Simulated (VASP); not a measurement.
Ca: single point with PBE

Crystal: Ca.

```
CELL_PARAMETERS angstrom
-2.16828 2.16828 2.16828
2.16828 -2.16828 2.16828
2.16828 2.16828 -2.16828
ATOMIC_POSITIONS crystal
Ca 0.00000 0.00000 0.00000
```

This isn't the form of Ca at room conditions, which is fcc.

```
Program                : VASP 6.6.1
Task                   : single point
Functional             : PBE
Potentials or basis    : VASP PAW PBE potentials, release 64 (Ca_sv)
Cutoff                 : 520 eV
k mesh                 : 13 × 13 × 13
Occupations            : fermi-dirac, width 0.08 eV
Spin                   : no spin polarisation
Dipole correction      : no
Further INCAR settings : ALGO = Normal; EDIFF = 1e-06; NBANDS = 11
```

```json
{
 "Pressure": "0.6 GPa",
 "Band gap on the k mesh": "zero (bands 5 and 6 overlap by 0.22 eV)"
}
```

Levels at points of the mesh, in eV from the Fermi level:
```csv
k point,band 2,band 3,band 4,band 5,band 6,band 7,band 8,band 9
"(0.00, 0.00, 0.00)",-22.88,-22.88,-22.88,-4.13,2.35,2.35,2.35,3.44
```

Wall time 21 s on 1 thread of Intel Xeon 8259CL, with other jobs on the host, peak memory 0.18 GiB.
